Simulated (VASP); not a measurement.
A run of VASP 6.6.1:

The input INCAR:

```
  PREC = Accurate
  ENCUT = 400
  EDIFF = 1E-6
  ISMEAR = 0
  SIGMA = 0.02
  LREAL = False
  LASPH = True
  NELM = 120
  ALGO = Normal
  ISIF = 2
  LWAVE = False
  LCHARG = False
  LDIPOL = True
  IDIPOL = 3
  DIPOL = 0.5 0.5 0.500
  GGA = PE
  IVDW = 12
  NBANDS = 18
  GGA_COMPAT = False
  NELMDL = -8
```

File KPOINTS:

```
regular mesh
0
Gamma
  9 9 1
```

Contents of POSCAR:

```
HfSeS
1.0
    3.4340000000      0.0000000000      0.0000000000
   -1.7170000000      2.9739312366      0.0000000000
    0.0000000000      0.0000000000     32.0000000000
Hf S Se
1 1 1
Direct
    0.0000000000      0.0000000000      0.5024143740
    0.3333333333      0.6666666667      0.5495582479
    0.3333333333      0.6666666667      0.4480269979
```

Potentials or basis: VASP PAW PBE potentials, release 64 (Hf_pv, S, Se).

The run is started by

```console
$ cat potpaw_PBE.64/Hf_pv/POTCAR potpaw_PBE.64/S/POTCAR potpaw_PBE.64/Se/POTCAR > POTCAR
$ mpirun -np 1 vasp_std > vasp.out
```

Hardware: 1 thread of Intel(R) Xeon(R) Processor (Emerald Rapids), with other jobs on the host.

Task: How long does it take, and how much memory?

Result: Run time: 98 s on 1 thread of Intel(R) Xeon(R) Processor (Emerald Rapids), on a shared host, peak memory 0.34 GiB. Counts: scf iterations 26, k points 12.
